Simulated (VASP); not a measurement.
Set up this calculation in VASP 6.6.1, as the native input.

```yaml
Task: single point
Functional: PBEsol
Potentials_or_basis: VASP PAW PBE potentials, release 64 (Si, Ge_d)
Cutoff: 500 eV
k_mesh: 9 × 9 × 6
Occupations: gaussian, width 0.02 eV
Spin: no spin polarisation
Dipole_correction: no
Further_INCAR_settings: ALGO = Normal; EDIFF = 1e-06; NBANDS = 26
```

The structure of SiGe lies in POSCAR:

```
SiGe
1.0
    3.9396027985      0.0000000000      0.0000000000
   -1.9698013992      3.4117961043      0.0000000000
    0.0000000000      0.0000000000      6.4242806801
Si Ge
2 2
Direct
    0.3333333333      0.6666666667     -0.0008878413
    0.6666666667      0.3333333333      0.4991121587
    0.3333333333      0.6666666667      0.3748878413
    0.6666666667      0.3333333333      0.8748878413
```

This cell differs from its parent crystal: strained cell.

These files were run (other wordings do the same):

INCAR

```
ALGO = Normal
EDIFF = 1E-6
ENCUT = 500
GGA = PS
GGA_COMPAT = False
ISIF = 2
ISMEAR = 0
LASPH = True
LCHARG = False
LREAL = False
LWAVE = False
NBANDS = 26
NELM = 120
PREC = Accurate
SIGMA = 0.02
```

KPOINTS

```
k-points
0
Gamma
  9 9 6
```

Potentials or basis: VASP PAW PBE potentials, release 64 (Si, Ge_d).

The run is started by

```bash
$ cat potpaw_PBE.64/Si/POTCAR potpaw_PBE.64/Ge_d/POTCAR > POTCAR
$ mpirun -np 1 vasp_std > vasp.out
```

It gave:

```yaml
Pressure: -1.3 GPa
Band_gap_on_the_k_mesh: 0.23 eV
```

Caveat: the cell differs from its parent crystal (strained cell); semilocal functionals underestimate gaps, and a narrow one can read as zero; the PAW data sets were made with another functional, which shifts forces and pressure a little.

Run time: 92 s on 1 thread of Intel Xeon 8481C, on a shared host, peak memory 0.24 GiB.
